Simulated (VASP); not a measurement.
# HfN (Fm-3m) in VASP: a series of runs, part 2 of 2

VASP 6.6.1.

## Step 6: Single point, PBEsol

This run uses another cell than the first one, of 11.04 Å³/atom.

File INCAR:

```
SYSTEM = HfN
PREC = Accurate
ENCUT = 600
EDIFF = 1E-6
ISMEAR = -1
SIGMA = 0.1
LREAL = .FALSE.
LASPH = .TRUE.
NELM = 120
ALGO = Normal
ISIF = 2
LWAVE = .FALSE.
LCHARG = .FALSE.
GGA = PS
NBANDS = 14
GGA_COMPAT = .FALSE.
```

File KPOINTS:

```
Automatic mesh
0
G
  11 11 11
  0 0 0
```

File POSCAR:

```
HfN
1.0
    3.1487174405      0.0000000000      0.0000000000
    1.5743587202      2.7268692928      0.0000000000
    1.5743587202      0.9089564309      2.5709170245
Hf N
1 1
Direct
    0.0000000000      0.0000000000      0.0000000000
    0.5000000000      0.5000000000      0.5000000000
```

Potentials or basis: VASP PAW PBE potentials, release 64 (Hf_pv, N).

Started as:

```bash
$ cat potpaw_PBE.64/Hf_pv/POTCAR potpaw_PBE.64/N/POTCAR > POTCAR
$ mpirun -np 1 vasp_std > vasp.out
```

OUTCAR:

```text
SYSTEM = HfN
   PREC = Accurate
   ENCUT = 600
   EDIFF = 1E-6
   ISMEAR = -1
   LREAL = .FALSE.
   LASPH = .TRUE.
   NELM = 120
   ISIF = 2
   GGA = PS

 ion  position               nearest neighbor table
   1  0.000  0.000  0.000-   2 2.23   2 2.23   2 2.23   2 2.23   2 2.23   2 2.23
   2  0.500  0.500  0.500-   1 2.23   1 2.23   1 2.23   1 2.23   1 2.23   1 2.23

  LATTYP: Found a face centered cubic cell.
 ALAT       =     4.4529589084

  Lattice vectors:

 A1 = (   3.1487174405,   0.0000000000,   0.0000000000)
 A2 = (   1.5743587202,   2.7268692928,   0.0000000000)
 A3 = (   1.5743587202,   0.9089564309,   2.5709170245)

Analysis of symmetry for initial positions (statically):
=====================================================================
 Subroutine PRICEL returns:
 Original cell was already a primitive cell.

 Routine SETGRP: Setting up the symmetry group for a
 face centered cubic supercell.

 Subroutine GETGRP returns: Found 48 space group operations
 (whereof 48 operations were pure point group operations)
 out of a pool of 48 trial point group operations.

The static configuration has the point symmetry O_h .

Analysis of symmetry for dynamics (positions and initial velocities):
[... 165 lines left out ...]

 k-point     1 :       0.0000    0.0000    0.0000
  band No.  band energies     occupation
      1     -22.2973      2.00000
      2     -22.2973      2.00000
      3     -22.2973      2.00000
      4      -9.1069      2.00000
      5       5.5581      2.00000
      6       5.5581      2.00000
      7       5.5581      2.00000
      8       8.1913      1.94086
      9       8.1913      1.94086
     10       8.1913      1.94086
     11      10.6397      0.00000
     12      10.6397      0.00000
     13      10.8308      0.00000
     14      18.2333      0.00000
[... 377 lines left out ...]
      1     -22.9431      2.00000
      2     -22.5326      2.00000
      3     -22.3365      2.00000
      4      -7.4224      2.00000
      5       1.4325      2.00000
      6       2.8806      2.00000
      7       3.7043      2.00000
      8       9.4861      0.00016
      9       9.6870      0.00002
     10      11.8809      0.00000
     11      12.0981      0.00000
     12      15.1754      0.00000
     13      16.2058      0.00000
     14      21.0352      0.00000

 [... further k-points ...]
[... 5 lines left out ...]
  --------------------------------------------------------------------------------------
  -------------------------------------------------------------------------------------
  Total        1.0650260      1.0650260      1.0650260     -0.0000000     -0.0000000     -0.0000000
  in kB       77.3009289     77.3009289     77.3009289     -0.0000000     -0.0000000     -0.0000000
  external PRESSURE =      77.3009289 kB  Pullay stress =       0.0000000 kB

 VOLUME and BASIS-vectors are now :
 -----------------------------------------------------------------------------
  energy-cutoff  :      600.00
  volume of cell :       22.07
      direct lattice vectors                 reciprocal lattice vectors
     3.148717441  0.000000000  0.000000000     0.317589628 -0.183360457 -0.129655423
     1.574358720  2.726869293  0.000000000     0.000000000  0.366720914 -0.129655423
     1.574358720  0.908956431  2.570917024     0.000000000  0.000000000  0.388966268

 POSITION                                       TOTAL-FORCE (eV/Angst)
 -----------------------------------------------------------------------------------
      0.00000      0.00000      0.00000         0.000000     -0.000000      0.000000
      3.14872      1.81791      1.28546        -0.000000      0.000000      0.000000
 -----------------------------------------------------------------------------------
    total drift:                                0.000000      0.000000      0.000000

  FREE ENERGIE OF THE ION-ELECTRON SYSTEM (eV)
  ---------------------------------------------------
  free  energy   TOTEN  =       -22.9868312254 eV

  energy  without entropy=      -22.9650380848  energy(sigma->0) =      -22.97593466
```

OSZICAR:

```text
N       E                     dE             d eps       ncg     rms          rms(c)
DAV:   1     0.410366854654E+02    0.41037E+02   -0.85814E+03  1576   0.115E+03
DAV:   2    -0.236190893158E+02   -0.64656E+02   -0.60675E+02  2030   0.261E+02
DAV:   3    -0.257122165403E+02   -0.20931E+01   -0.20830E+01  1808   0.393E+01
DAV:   4    -0.257200030474E+02   -0.77865E-02   -0.77842E-02  1880   0.270E+00
DAV:   5    -0.257200539219E+02   -0.50874E-04   -0.50873E-04  1814   0.187E-01    0.548E+01
DAV:   6    -0.230850696217E+02    0.26350E+01   -0.70878E+00  1852   0.219E+01    0.447E+01
DAV:   7    -0.230137302193E+02    0.71339E-01   -0.45964E-01  1976   0.595E+00    0.265E+01
DAV:   8    -0.229914367850E+02    0.22293E-01   -0.83205E-02  1892   0.253E+00    0.518E+00
DAV:   9    -0.229870315885E+02    0.44052E-02   -0.12980E-02  1826   0.927E-01    0.204E+00
DAV:  10    -0.229868678036E+02    0.16378E-03   -0.11882E-03  2086   0.328E-01    0.460E-01
DAV:  11    -0.229868326736E+02    0.35130E-04   -0.89745E-05  1904   0.969E-02    0.778E-02
DAV:  12    -0.229868316502E+02    0.10235E-05   -0.67862E-06  1964   0.224E-02    0.374E-02
DAV:  13    -0.229868312254E+02    0.42479E-06   -0.24919E-07  1222   0.488E-03
   1 F= -.22986831E+02 E0= -.22975935E+02  d E =-.217931E-01
```

stdout:

```text
POSCAR found type information on POSCAR HfN
 POSCAR found :  2 types and       2 ions
 scaLAPACK will be used
 -----------------------------------------------------------------------------
|                                                                             |
|                                                                             |
|     You enforced a specific xc type in the INCAR file but a different       |
|     I HOPE YOU KNOW WHAT YOU ARE DOING!                                     |
|                                                                             |
 -----------------------------------------------------------------------------

 LDA part: xc-table for (Slater+PW92), standard interpolation
 POSCAR, INCAR and KPOINTS ok, starting setup
 FFT: planning ... GRIDC
 FFT: planning ... GRID_SOFT
 FFT: planning ... GRID
 WAVECAR not read
 entering main loop
```

It took 22 s on 1 thread of Intel Xeon 8481C, shared host; peak memory 0.17 GiB.

What came out:

```
Free energy            : -22.9868 eV
Pressure               : 7.7 GPa
Band gap on the k mesh : zero (an odd number of electrons rules out a gap without spin polarisation)
```

Caveat: the cell stands under pressure; the PAW data sets were made with another functional, which shifts forces and pressure a little; spin-orbit coupling is left out, which moves the levels of the heavy elements; an odd number of electrons without spin polarisation forces a metal; a magnetic or distorted state may lie lower.

## Step 7: The runs side by side

```tsv
task	cell	gap on the mesh (eV)	pressure (GPa)
single point	a = 3.118 Å, angles 60.0°, 2 atoms	none	17.7
relaxation of cell and atoms	relaxed to 5 GPa from a = 3.190 Å, angles 60.0°, 2 atoms	none	5.0
relaxation of cell and atoms	relaxed to 20 GPa from a = 3.190 Å, angles 60.0°, 2 atoms	none	20.0
relaxation of cell and atoms	relaxed from a = 3.190 Å, angles 60.0°, 2 atoms	none	0.0
single point	a = 3.149 Å, angles 60.0°, 2 atoms	none	7.7
```

Alike in all rows: level PBEsol; potentials or basis VASP PAW PBE potentials, release 64 (Hf_pv, N); no spin polarisation; k mesh 11 × 11 × 11; cutoff (eV) 600; smearing fermi-dirac 0.1 eV.

Caveats: the PAW data sets were made with another functional, which shifts forces and pressure a little; spin-orbit coupling is left out, which moves the levels of the heavy elements; an odd number of electrons without spin polarisation forces a metal; a magnetic or distorted state may lie lower; the cell stands under pressure (at least some runs); the cell is relaxed towards a set pressure, so the run minimises the enthalpy, not the energy (at least some runs).

Absolute energies hang on the potentials; compare differences alone.
